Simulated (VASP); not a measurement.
# C (P6_222) in VASP: notebook, part 2 of 2

VASP 6.6.1. The steps go on from the part before.

## 4. Single point, PBE

This run uses another cell than the first one, of 5.49 Å³/atom.

File INCAR:

```
SYSTEM = C
  PREC = Accurate
  ENCUT = 600
  EDIFF = 1E-6
  ISMEAR = 0
  SIGMA = 0.1
  LREAL = .FALSE.
  LASPH = .TRUE.
  NELM = 120
  ALGO = Normal
  ISIF = 2
  LWAVE = .FALSE.
  LCHARG = .TRUE.
  GGA = PE
  LELF = .TRUE.
  LVHAR = .TRUE.
  NBANDS = 13
  GGA_COMPAT = .FALSE.
```

File KPOINTS:

```
regular mesh
0
G
  9 9 6
  0 0 0
```

File POSCAR:

```
C
1.0
    2.6053142217      0.0000000000      0.0000000000
   -1.3026571108      2.2562683008      0.0000000000
    0.0000000000      0.0000000000      2.7997064387
C
3
Direct
    0.0000000000      0.5000000000      0.6666666667
    0.5000000000      0.5000000000      0.3333333333
    0.5000000000      0.0000000000      0.0000000000
```

Potentials or basis: VASP PAW PBE potentials, release 64 (C).

Launch:

```sh
cat potpaw_PBE.64/C/POTCAR > POTCAR
mpirun -np 1 vasp_std > vasp.out
```

OUTCAR:

```text
SYSTEM = C
   PREC = Accurate
   ENCUT = 600
   EDIFF = 1E-6
   ISMEAR = 0
   LREAL = .FALSE.
   LASPH = .TRUE.
   NELM = 120
   ISIF = 2
   GGA = PE

 ion  position               nearest neighbor table
   1  0.000  0.500  0.667-   3 1.60   3 1.60   2 1.60   2 1.60
   2  0.500  0.500  0.333-   3 1.60   3 1.60   1 1.60   1 1.60
   3  0.500  0.000  0.000-   2 1.60   2 1.60   1 1.60   1 1.60

  LATTYP: Found a hexagonal cell.
[... 582 lines left out ...]

  FORCE on cell =-STRESS in cart. coord.  units (eV):
  Direction    XX          YY          ZZ          XY          YZ          ZX
  --------------------------------------------------------------------------------------
  -------------------------------------------------------------------------------------
  Total        0.0021821      0.0021821      0.0336762      0.0000000      0.0000000      0.0000000
  in kB        0.2124376      0.2124376      3.2784624      0.0000000      0.0000000      0.0000000
  external PRESSURE =       1.2344458 kB  Pullay stress =       0.0000000 kB

 VOLUME and BASIS-vectors are now :
 -----------------------------------------------------------------------------
  energy-cutoff  :      600.00
  volume of cell :       16.46
      direct lattice vectors                 reciprocal lattice vectors
     2.605314222  0.000000000  0.000000000     0.383830861  0.221604851  0.000000000
    -1.302657111  2.256268301  0.000000000     0.000000000  0.443209701  0.000000000
     0.000000000  0.000000000  2.799706439     0.000000000  0.000000000  0.357180305

 POSITION                                       TOTAL-FORCE (eV/Angst)
 -----------------------------------------------------------------------------------
     -0.65133      1.12813      1.86647         0.000000     -0.000000     -0.000000
      0.65133      1.12813      0.93324        -0.000000      0.000000      0.000000
      1.30266      0.00000      0.00000         0.000000     -0.000000      0.000000
 -----------------------------------------------------------------------------------
    total drift:                               -0.000000      0.000000      0.000000

  FREE ENERGIE OF THE ION-ELECTRON SYSTEM (eV)
  ---------------------------------------------------
  free  energy   TOTEN  =       -23.9362135043 eV

  energy  without entropy=      -23.9362135043  energy(sigma->0) =      -23.93621350
```

OSZICAR:

```text
N       E                     dE             d eps       ncg     rms          rms(c)
DAV:   1     0.161792515704E+02    0.16179E+02   -0.72231E+03  1248   0.100E+03
DAV:   2    -0.231543921027E+02   -0.39334E+02   -0.37421E+02  1640   0.177E+02
DAV:   3    -0.243781478973E+02   -0.12238E+01   -0.12201E+01  1498   0.254E+01
DAV:   4    -0.243810782204E+02   -0.29303E-02   -0.29302E-02  1478   0.160E+00
DAV:   5    -0.243810852287E+02   -0.70083E-05   -0.70084E-05  1528   0.702E-02    0.573E+00
DAV:   6    -0.240501885764E+02    0.33090E+00   -0.20137E-01  1408   0.306E+00    0.346E+00
DAV:   7    -0.239363006718E+02    0.11389E+00   -0.24211E-01  1453   0.347E+00    0.639E-01
DAV:   8    -0.239362072265E+02    0.93445E-04   -0.43440E-03  1408   0.519E-01    0.372E-02
DAV:   9    -0.239362078502E+02   -0.62367E-06   -0.86642E-05  1599   0.732E-02    0.188E-02
DAV:  10    -0.239362133808E+02   -0.55306E-05   -0.45819E-06  1413   0.198E-02    0.334E-03
DAV:  11    -0.239362135043E+02   -0.12348E-06   -0.46663E-07   939   0.634E-03
   1 F= -.23936214E+02 E0= -.23936214E+02  d E =-.507272E-16
```

stdout:

```text
POSCAR found type information on POSCAR C
 POSCAR found :  1 types and       3 ions
 scaLAPACK will be used
 LDA part: xc-table for (Slater+PW92), standard interpolation
 POSCAR, INCAR and KPOINTS ok, starting setup
 FFT: planning ... GRIDC
 FFT: planning ... GRID_SOFT
 FFT: planning ... GRID
 WAVECAR not read
 entering main loop
```

It took 8.1 s on 1 thread of Intel Xeon (Emerald Rapids), shared host; peak memory 0.13 GiB.

Results:

* Free energy: -23.9362 eV
* Pressure: 0.1 GPa
* Band gap on the k mesh: 2.14 eV (least direct gap 4.92 eV)

Stress tensor (GPa, compression positive):
```
0.02 0.00 0.00
0.00 0.02 0.00
0.00 0.00 0.33
```

## 5. Relaxation of cell and atoms, PBE

This run uses another cell than the first one, of 5.49 Å³/atom.

File INCAR:

```
SYSTEM = C
PREC = Accurate
ENCUT = 600
EDIFF = 1E-7
ISMEAR = 0
SIGMA = 0.02
LREAL = .FALSE.
LASPH = .TRUE.
NELM = 120
ALGO = Normal
ISIF = 3
LWAVE = .FALSE.
LCHARG = .FALSE.
GGA = PE
IBRION = 2
NSW = 100
EDIFFG = -0.01
GGA_COMPAT = .FALSE.
NELMIN = 4
```

File KPOINTS:

```
regular mesh
0
G
  12 12 10
  0 0 0
```

POSCAR is that of step 4.

Launch:

```sh
cat potpaw_PBE.64/C/POTCAR > POTCAR
mpirun -np 1 vasp_std > vasp.out
```

Run time: 54 s. Hardware: 1 thread of Intel Xeon 8481C, shared host; peak memory 0.14 GiB.

It converged, with:

```
Free energy                           : -23.9363 eV
Relaxed volume                        : 5.49 Å³/atom
Relaxed cell                          : a = 2.605 Å, b = 2.605 Å, c = 2.801 Å, α = 90.00°, β = 90.00°, γ = 120.00°
Space group after relaxing (to 0.1 Å) : P6_222 (No. 180)
Energy gained by relaxing             : 0.0 meV/atom
Ionic steps                           : 3
Pressure after relaxing               : 0.0 GPa
Band gap on the k mesh                : 1.93 eV (least direct gap 4.64 eV)
```

Final structure:
```yaml
crystal:
  lattice:
    - [2.60535, 0.00000, 0.00000]
    - [-1.30267, 2.25630, 0.00000]
    - [0.00000, 0.00000, 2.80055]
  atoms:
    - { symbol: C, position: [0.00000, 0.50000, 0.66667] }
    - { symbol: C, position: [0.50000, 0.50000, 0.33333] }
    - { symbol: C, position: [0.50000, 0.00000, 0.00000] }
```

Levels at points of the mesh, in eV from the valence-band top:
```csv
k point,band 3,band 4,band 5,band 6,band 7,band 8,band 9,band 10
"(0.00, 0.00, 0.00)",-8.04,-6.57,-1.87,-1.87,6.82,6.82,9.38,9.73
"(0.50, 0.00, 0.00)",-6.11,-5.68,-5.49,-4.22,1.93,4.11,8.13,8.62
"(0.00, 0.00, 0.50)",-3.14,-3.14,-1.61,0.00,4.92,4.92,7.26,7.26
"(0.50, 0.00, 0.50)",-12.20,-11.72,-4.47,-3.38,2.71,4.01,10.15,12.31
```

A k mesh can miss the band edges.

## 6. Overview

```csv
task,cell,k mesh,smearing,gap on the mesh (eV),pressure (GPa)
single point,"a = 2.433, b = 2.433, c = 2.734 Å, angles 90.0, 90.0, 120.0°, 3 atoms",9 × 9 × 6,gaussian 0.1 eV,2.21,94.8
single point,"a = 2.605, b = 2.605, c = 2.800 Å, angles 90.0, 90.0, 120.0°, 3 atoms",12 × 12 × 10,gaussian 0.02 eV,1.93,0.0
single point,"a = 2.605, b = 2.605, c = 2.800 Å, angles 90.0, 90.0, 120.0°, 3 atoms",9 × 9 × 6,gaussian 0.1 eV,2.14,0.1
relaxation of cell and atoms,"relaxed from a = 2.605, b = 2.605, c = 2.800 Å, angles 90.0, 90.0, 120.0°, 3 atoms",12 × 12 × 10,gaussian 0.02 eV,1.93,0.0
```

Alike in all rows: level PBE; potentials or basis VASP PAW PBE potentials, release 64 (C); no spin polarisation; cutoff (eV) 600.

Caveats: the stress differs along the axes, from 51 to 116 GPa (at least some runs).

Total energies depend on the potentials used, so only differences within one code and one set of settings carry meaning.
